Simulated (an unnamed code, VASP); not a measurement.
# MgO: VASP beside the unnamed code

The input POSCAR:

```
MgO
1.0
    0.0000000000      2.1055000000      2.1055000000
    2.1055000000      0.0000000000      2.1055000000
    2.1055000000      2.1055000000      0.0000000000
Mg O
1 1
Direct
    0.0000000000      0.0000000000      0.0000000000
    0.5000000000      0.5000000000      0.5000000000
```

INCAR.step1

```
ALGO = Normal
EDIFF = 1E-5
ENCUT = 660
GGA = PE
GGA_COMPAT = False
ISMEAR = 0
LASPH = True
LCHARG = False
LREAL = False
LWAVE = True
NBANDS = 11
NELM = 120
PREC = Accurate
SIGMA = 0.05
```

File INCAR.step2:

```
ALGO = Normal
EDIFF = 1E-6
ENCUT = 660
GGA_COMPAT = False
ISIF = 2
ISMEAR = 0
ISTART = 1
LASPH = True
LCHARG = False
LMIXTAU = True
LREAL = False
LWAVE = False
METAGGA = R2SCAN
NBANDS = 11
NELM = 120
PREC = Accurate
SIGMA = 0.05
```

The input KPOINTS:

```
k-points
0
Gamma
  8 8 8
```

Input for the unnamed code:

```yaml
crystal:
  lattice:
    - [0.0, 2.1055, 2.1055]
    - [2.1055, 0.0, 2.1055]
    - [2.1055, 2.1055, 0.0]
  atoms:
    - { symbol: Mg, position: [0.0, 0.0, 0.0] }
    - { symbol: O, position: [0.5, 0.5, 0.5] }
hamiltonian:
  xc: r2scan
  pseudopotentials: { kind: paw }
basis:
  ecutwfc: 500
kpoints:
  mp_grid: { grid: [8, 8, 8] }
scf:
  occupations: { method: gaussian, width: 0.05 }
  lower_state_search: "off"
  algorithm: density_mixing
  max_iter: 50
  mixing: { algorithm: msr1, preconditioner: none }
output:
  forces: true
  stress: true
```

Alike in both runs: task single point; functional r2SCAN; k mesh 8 × 8 × 8; occupations gaussian, width 0.05 eV; no spin polarisation.

```csv
,VASP,unnamed code
version,VASP 6.6.1,unnamed code
potentials or method,"VASP PAW PBE potentials, release 64 (Mg, O)","PAW, plane waves, scalar-relativistic"
plane-wave cutoff (eV),660,500
valence electrons in the cell,8,16
```

VASP gave:

```
pressure (GPa) : -2.2
```

Problem. Estimate the unnamed code's values.

Solution. Pressure (GPa): -0.8.

VASP's potentials were made for PBE, not for r2SCAN. The functional is the same, so the differences come from potentials, cutoffs and numerics. VASP's potentials hold 8 valence electrons a cell and the unnamed code's 16, so a difference there can come from the potentials and not from the codes.

Cost of the runs:

|  | VASP | unnamed code |
| --- | --- | --- |
| wall time | not given | 0.78 s |
| run on | 1 core | 2 threads |
| processor | Intel Xeon 8259CL | Arm Neoverse V2 |
| launch command | `mpirun -np 1 vasp_std > vasp.out` | `dft run input.yaml --threads 2 --pin off --max-ram 5120MiB --backend cpu --events-out ev --progress --plain --runs-dir out` |

Each time is that of a single run on a shared host, so it is rough. A run may also have computed things that aren't shown. The unnamed code was a development build. These times show the scale of the cost.
